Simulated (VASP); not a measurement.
Input of a VASP 6.6.1 run:

Contents of INCAR:

```
PREC     = Accurate       # precision mode
ENCUT    = 600            # plane-wave cutoff, eV
EDIFF    = 1E-6           # SCF threshold, eV
ISMEAR   = 1              # smearing method
SIGMA    = 0.2            # smearing width, eV
LREAL    = F              # projectors in reciprocal space
LASPH    = T              # aspherical terms in the spheres
NELM     = 120            # most SCF steps
ALGO     = Normal         # electronic algorithm
ISIF     = 2              # what is computed and relaxed
LWAVE    = F              # write WAVECAR
LCHARG   = T              # write CHGCAR
GGA      = PE             # functional
LELF     = T              # ELF
LVHAR    = T            
NBANDS   = 11             # bands
GGA_COMPAT= F
```

KPOINTS

```
regular mesh
0
Gamma
  6 6 6
```

The input POSCAR:

```
BeS
1.0
    0.0000000000      2.4343062304      2.4343062304
    2.4343062304      0.0000000000      2.4343062304
    2.4343062304      2.4343062304      0.0000000000
Be S
1 1
Direct
    0.0000000000      0.0000000000      0.0000000000
    0.2500000000      0.2500000000      0.2500000000
```

Potentials or basis: VASP PAW PBE potentials, release 64 (Be, S).

The run is started by

```sh
$ cat potpaw_PBE.64/Be/POTCAR potpaw_PBE.64/S/POTCAR > POTCAR
$ mpirun -np 1 vasp_std > vasp.out
```

Problem. Estimate the band gap on the k mesh.

Solution. 3.14 eV (least direct gap 5.67 eV).

Problem. What does it give for the pressure?

Solution. 0.5 GPa.

A k mesh can miss the band edges.

Timing: the PBE single point behind this (2 atoms in its input) took 14 s on one MPI rank of Intel Xeon 8259CL. The host was shared with other jobs.
